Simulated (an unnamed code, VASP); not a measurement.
# One calculation of Zn, two programs

INCAR

```
PREC = Accurate
ENCUT = 520
EDIFF = 1E-6
ISMEAR = -1
SIGMA = 0.05
LREAL = F
LASPH = T
NELM = 80
ALGO = Normal
ISIF = 2
LWAVE = F
LCHARG = F
LDIPOL = T
IDIPOL = 3
DIPOL = 0.5 0.5 0.500
GGA = PS
NBANDS = 19
```

KPOINTS

```
regular mesh
0
Gamma
  16 8 1
```

POSCAR

```
Zn
1.0
    2.5897394499      0.0000000000      0.0000000000
    0.0000000000      4.9158390205      0.0000000000
    0.0000000000      0.0000000000     16.7476000000
Zn
2
Direct
    0.7500000000      0.7500000000      0.4776805817
    0.2500000000      0.2500000000      0.5223194183
```

Input for the unnamed code:

```yaml
crystal:
  lattice:
    - [2.5897394499, 0.0, 0.0]
    - [0.0, 4.9158390205, 0.0]
    - [0.0, 0.0, 16.7476]
  atoms:
    - { symbol: Zn, position: [0.75, 0.75, 0.4776805817] }
    - { symbol: Zn, position: [0.25, 0.25, 0.5223194183] }
kpoints:
  mp_grid: { grid: [16, 8, 1] }
scf:
  occupations: { method: fermi_dirac, width: 0.05 }
hamiltonian:
  xc: pbesol
  pseudopotentials: { kind: all_electron, lapw: { basis_error: 0.001 } }
output:
  forces: true
  stress: true
  eigenvalues: true
  populations: true
  dos: { projected: true, de: 0.2, e_range: [-14, 8] }
efield:
  axis: 3
  amplitude: 0
  dipole_correction: true
```

Alike in both runs: task single point; functional PBEsol; k mesh 16 × 8 × 1; occupations fermi-dirac, width 0.05 eV; no spin polarisation.

```csv
,VASP,unnamed code
version,VASP 6.6.1,unnamed code
potentials or method,"VASP PAW PBE potentials, release 64 (Zn), cutoff 520 eV","all-electron LAPW, scalar-relativistic"
```

|  | VASP | unnamed code | unnamed code less VASP |
| --- | --- | --- | --- |
| rms of the force components (eV/Å) | 0.235 | 0.238 | +0.0029 |

VASP's potentials were made for PBE, not for PBEsol. Atom by atom the forces differ by 0.003 eV/Å (rms over components). The unnamed code ran all-electron here, and VASP with PAW potentials.

How long it took:

- unnamed code: 65 s of wall time on 1 thread of an Intel Xeon 6975P-C (Granite Rapids), started by `dft run input.yaml --threads 1 --pin off --max-ram 3584MiB --backend cpu --events-out ev --progress --plain --runs-dir out`.

Each time is that of a single run on a shared host, so it is rough. A time includes anything else that the run computed. The unnamed code was a development build.
